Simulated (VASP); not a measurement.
Set up this calculation in VASP 6.6.1, as the native input.

```
Task                   : single point
Functional             : PBE
Potentials or basis    : VASP PAW PBE potentials, release 64 (W_sv, C, N, H)
Cutoff                 : 520 eV
k mesh                 : 4 × 4 × 1
Occupations            : fermi-dirac, width 0.05 eV
Spin                   : no spin polarisation
Dipole correction      : no
Further INCAR settings : LREAL = Auto; ALGO = Normal; EDIFF = 1e-06; NBANDS = 90
```

The structure of H2W8C8N lies in POSCAR:

```
H2W8C8N
1.0
    5.6892800000      0.0000000000      0.0000000000
    0.0000000000      5.5877600000      0.0000000000
    0.0000000000      0.0000000000     17.1058840000
W C N H
8 8 1 2
Direct
    0.0000000000      0.0000000000      0.0584594167
    0.2532139392     -0.0000703323      0.2053823702
    0.0000000000      0.5000000000      0.0584594167
    0.2530225266      0.5008099847      0.2053477037
    0.5000000000      0.0000000000      0.0584594167
    0.7382072951      0.0020076023      0.2019606236
    0.5000000000      0.5000000000      0.0584594167
    0.7443799567      0.5007799190      0.2054905201
    0.0035909641      0.2496044927      0.1537295003
    0.4458073781      0.2524009621      0.2772563523
   -0.0128705214      0.7506882901      0.1544740979
    0.3069281174      0.7497941930      0.3015810817
    0.5003225364      0.2490142741      0.1468791090
    0.6744656617      0.2707666399      0.3051772712
    0.4865032131      0.7502135024      0.1470263682
    0.5312584369      0.7494092445      0.2775839004
    0.7742074568      0.2077589231      0.3745504763
    0.6855356038      0.0944523387      0.4106316867
    0.9525764244      0.2005825232      0.3771462498
```

These files were run (other wordings do the same):

INCAR

```
SYSTEM = H2W8C8N
PREC = Accurate
ENCUT = 520
EDIFF = 1E-6
ISMEAR = -1
SIGMA = 0.05
LREAL = Auto
LASPH = .TRUE.
NELM = 80
ALGO = Normal
ISIF = 2
LWAVE = .FALSE.
LCHARG = .FALSE.
GGA = PE
NBANDS = 90
KPAR = 2
```

KPOINTS

```
Automatic mesh
0
G
  4 4 1
  0 0 0
```

Potentials or basis: VASP PAW PBE potentials, release 64 (W_sv, C, N, H).

The run is started by

```sh
$ cat potpaw_PBE.64/W_sv/POTCAR potpaw_PBE.64/C/POTCAR potpaw_PBE.64/N/POTCAR potpaw_PBE.64/H/POTCAR > POTCAR
$ mpirun -np 2 vasp_std > vasp.out
```

It gave:

The largest force is 1.107 eV/Å and the band gap on the k mesh is zero (an odd number of electrons rules out a gap without spin polarisation).

Caveat: there is no dipole correction, which matters where the two faces differ; spin-orbit coupling is left out, which moves the levels of the heavy elements; an odd number of electrons without spin polarisation forces a metal; a magnetic or distorted state may lie lower.

Wall time 8.6 min on 2 MPI ranks on AMD EPYC 7R13 Processor (Zen 3), on a shared host, peak memory 0.68 GiB a rank.
